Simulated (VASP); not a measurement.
**Zr2NbN3: single point with PBE**

The system is Zr2NbN3.

```
CELL_PARAMETERS angstrom
4.19462 0.00000 0.00000
-2.09731 3.63265 0.00000
0.00000 0.00000 6.35352
ATOMIC_POSITIONS crystal
Zr 0.33333 0.66667 0.20523
Zr 0.66667 0.33333 0.20523
Nb 0.00000 0.00000 0.52013
N 0.50000 0.00000 0.94687
N 0.00000 0.50000 0.94687
N 0.50000 0.50000 0.94687
```

The cell was generated, and may not be a known phase.

```json
{
  "Program": "VASP 6.6.1",
  "Task": "single point",
  "Functional": "PBE",
  "Potentials or basis": "VASP PAW PBE potentials, release 64 (Zr_sv, Nb_sv, N)",
  "Cutoff": "520 eV",
  "k mesh": "6 × 6 × 4",
  "Occupations": "gaussian, width 0.1 eV",
  "Spin": "collinear spin, zero start",
  "Starting moments": "[0.0, 0.0, 0.0, 0.0, 0.0, 0.0] μB",
  "Dipole correction": "no",
  "Further INCAR settings": "ALGO = Normal; EDIFF = 1e-07; NBANDS = 39"
}
```

```json
{
  "Pressure": "22.9 GPa",
  "Largest force": "4.690 eV/Å",
  "Band gap on the k mesh": "zero (filled and empty bands overlap)",
  "Net moment": "0.00 μB per cell",
  "Valence electrons inside the program's atomic spheres": "Zr 10.63; Nb 10.44; N 3.52"
}
```

Forces on the atoms (eV/Å):
```
Zr   0.000  0.000  4.690
Zr   0.000  0.000  4.690
Nb   0.000  0.000  1.047
N    0.000  0.000 -3.475
N    0.000  0.000 -3.475
N    0.000  0.000 -3.475
```

Stress tensor (GPa, compression positive):
```
27.03  0.00  0.00
 0.00 27.03  0.00
 0.00  0.00 14.66
```

Levels at points of the mesh, in eV from the Fermi level:
Spin up:
```tsv
k point	band 24	band 25	band 26	band 27	band 28	band 29
(0.00, 0.00, 0.00)	-0.56	-0.56	0.19	0.19	2.04	2.53
(0.50, 0.00, 0.00)	-1.02	-0.10	-0.06	-0.03	0.98	1.01
(0.00, 0.00, 0.50)	-0.54	-0.54	-0.26	-0.26	1.66	2.46
(0.50, 0.00, 0.50)	-1.05	-0.54	-0.46	0.65	1.04	1.28
```
Spin down:
```csv
k point,band 24,band 25,band 26,band 27,band 28,band 29
"(0.00, 0.00, 0.00)",-0.56,-0.56,0.19,0.19,2.04,2.53
"(0.50, 0.00, 0.00)",-1.02,-0.10,-0.06,-0.03,0.98,1.01
"(0.00, 0.00, 0.50)",-0.54,-0.54,-0.26,-0.26,1.66,2.46
"(0.50, 0.00, 0.50)",-1.05,-0.54,-0.46,0.65,1.04,1.28
```

It took 76 s on 1 thread of Intel(R) Xeon(R) 6975P-C (Granite Rapids), on a shared host, peak memory 0.32 GiB.

Caveat: the stress differs along the axes, from 15 to 27 GPa; forces of over 1 eV/Å act on the atoms, so gaps and moduli don't describe the material at rest.
